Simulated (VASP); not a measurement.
# Si36BMo18 (a cell with a defect): single point with PBE

The system is Si36BMo18 (a cell with a defect).

```
CELL_PARAMETERS angstrom
9.65081 0.00000 0.00000
0.00000 9.65081 0.00000
-3.21694 -3.21694 7.87334
ATOMIC_POSITIONS crystal
Si 0.22283 0.22367 0.16349
Si 0.13961 0.11333 0.34056
Si 0.22229 0.22082 0.66630
Si 0.11067 0.11036 0.83393
Si 0.22237 0.55480 0.16501
Si 0.11478 0.44800 0.33655
Si 0.22056 0.55503 0.66473
Si 0.11264 0.44434 0.83137
Si 0.22287 0.88495 0.16346
Si 0.11480 0.77687 0.33675
Si 0.22096 0.88893 0.66580
Si 0.11080 0.77879 0.83441
Si 0.55169 0.22362 0.16342
Si 0.44441 0.11152 0.33447
Si 0.55456 0.22238 0.66658
Si 0.44585 0.11075 0.83548
Si 0.55336 0.55496 0.16522
Si 0.44478 0.44637 0.33498
Si 0.55485 0.55770 0.66720
Si 0.44204 0.44489 0.83301
Si 0.55173 0.88498 0.16365
Si 0.44494 0.77737 0.33519
Si 0.55540 0.88710 0.66883
Si 0.44470 0.77919 0.83547
Si 0.88634 0.24653 0.15938
Si 0.75319 0.11341 0.34082
Si 0.88813 0.22214 0.66628
Si 0.77761 0.11161 0.83393
Si 0.88822 0.55530 0.16573
Si 0.77612 0.44805 0.33678
Si 0.88900 0.55389 0.66473
Si 0.77736 0.44517 0.83362
Si 0.88641 0.86012 0.15966
Si 0.77608 0.77692 0.33673
Si 0.88939 0.88907 0.66628
Si 0.77893 0.77746 0.83392
Mo 0.99980 0.00155 0.00425
Mo 0.99819 0.99993 0.49595
Mo 0.00048 0.33418 0.99837
Mo 0.99786 0.32910 0.49435
Mo 0.00104 0.66462 0.99895
Mo 0.99959 0.66697 0.50007
Mo 0.33276 0.00015 0.00013
Mo 0.33512 0.99870 0.50125
Mo 0.33233 0.33303 0.99824
Mo 0.33454 0.33483 0.50018
Mo 0.33226 0.66573 0.99890
Mo 0.33402 0.66749 0.50131
Mo 0.67063 0.00188 0.00585
Mo 0.66557 0.99925 0.50182
Mo 0.66486 0.33446 0.99920
Mo 0.66528 0.33489 0.50101
Mo 0.66491 0.66520 0.00004
Mo 0.66672 0.66742 0.50197
B 0.91609 0.08364 0.25010
```

- Program: VASP 6.6.1
- Task: single point
- Functional: PBE
- Potentials or basis: VASP PAW PBE potentials, release 64 (Si, Mo_sv, B)
- Cutoff: 520 eV
- k mesh: 2 × 2 × 2
- Occupations: methfessel-paxton, width 0.1 eV
- Spin: no spin polarisation
- Dipole correction: no
- Further INCAR settings: LREAL = Auto; ALGO = Normal; EDIFF = 1e-07; NBANDS = 232

* Pressure: 2.3 GPa
* Largest force: 0.020 eV/Å
* Band gap on the k mesh: zero (an odd number of electrons rules out a gap without spin polarisation)

Forces in eV/Å, atoms in the order of the input:
```
Si  -0.005  0.003  0.002
Si  -0.001  0.003 -0.012
Si   0.003  0.006  0.004
Si  -0.004 -0.003 -0.004
Si   0.000  0.002  0.005
Si  -0.004 -0.002 -0.004
Si   0.000  0.001  0.000
Si  -0.003 -0.006 -0.010
Si   0.001  0.003  0.003
Si  -0.004 -0.001 -0.005
Si   0.002  0.004  0.003
Si  -0.003 -0.003 -0.004
Si   0.006 -0.004  0.009
Si   0.014 -0.004 -0.002
Si   0.005  0.003  0.005
Si  -0.002 -0.003 -0.004
Si   0.005  0.001  0.004
Si   0.000 -0.004 -0.003
Si   0.004  0.002  0.006
Si  -0.001 -0.004 -0.004
Si   0.002  0.002  0.005
Si   0.000  0.000 -0.005
Si   0.006  0.003  0.010
Si   0.000 -0.002  0.000
Si  -0.005 -0.013  0.011
Si   0.014  0.004 -0.011
Si   0.004  0.004 -0.001
Si  -0.005 -0.003 -0.001
Si   0.004 -0.011  0.003
Si   0.003 -0.006 -0.008
Si   0.002  0.003  0.004
Si  -0.003 -0.004 -0.004
Si  -0.004  0.000  0.012
Si  -0.003  0.006 -0.005
Si   0.003  0.004  0.003
Si  -0.006 -0.002 -0.005
Mo   0.000  0.004  0.000
Mo  -0.004  0.001  0.002
Mo   0.011  0.005  0.004
Mo  -0.006  0.014  0.014
Mo   0.005  0.006  0.003
Mo  -0.001 -0.003  0.003
Mo   0.002  0.002 -0.003
Mo  -0.007 -0.005 -0.003
Mo   0.002  0.003 -0.001
Mo  -0.006 -0.003  0.003
Mo   0.003  0.001  0.001
Mo  -0.002 -0.003 -0.001
Mo  -0.012  0.006 -0.013
Mo  -0.007 -0.009 -0.003
Mo  -0.001  0.007 -0.003
Mo  -0.009  0.000  0.002
Mo   0.003  0.006 -0.004
Mo  -0.003 -0.003  0.001
B    0.007 -0.007  0.000
```

Stress tensor (GPa, compression positive):
```
2.90 0.20 0.30
0.20 2.90 0.30
0.30 0.30 1.23
```

Levels at points of the mesh, in eV from the Fermi level:
| k point | band 198 | band 199 | band 200 | band 201 | band 202 | band 203 |
| --- | --- | --- | --- | --- | --- | --- |
| (0.00, 0.00, 0.00) | -1.00 | -0.09 | -0.04 | 0.05 | 0.05 | 0.43 |
| (0.50, 0.00, 0.00) | -0.92 | -0.39 | -0.31 | 0.31 | 0.38 | 0.53 |
| (0.00, 0.50, 0.00) | -0.92 | -0.39 | -0.31 | 0.31 | 0.38 | 0.53 |
| (0.50, 0.50, 0.00) | -1.14 | -0.74 | -0.63 | 0.09 | 0.31 | 0.41 |
| (0.00, 0.00, 0.50) | -0.02 | 0.02 | 0.29 | 0.36 | 0.39 | 0.40 |
| (0.50, 0.00, 0.50) | -0.95 | 0.05 | 0.07 | 0.16 | 0.18 | 0.22 |
| (0.00, 0.50, 0.50) | -0.95 | 0.05 | 0.07 | 0.16 | 0.18 | 0.22 |
| (0.50, 0.50, 0.50) | -1.36 | -0.41 | -0.32 | -0.23 | -0.22 | 0.58 |

Run time: 6.3 min on 1 × NVIDIA H100 80GB with 1 thread of AMD EPYC 7R13 Processor (Zen 3), with other jobs on the host, peak memory 2.2 GiB.

Caveat: the k points lie up to 0.40 Å⁻¹ apart, too coarse for converged energies and pressures of a metal; an odd number of electrons without spin polarisation forces a metal; a magnetic or distorted state may lie lower.
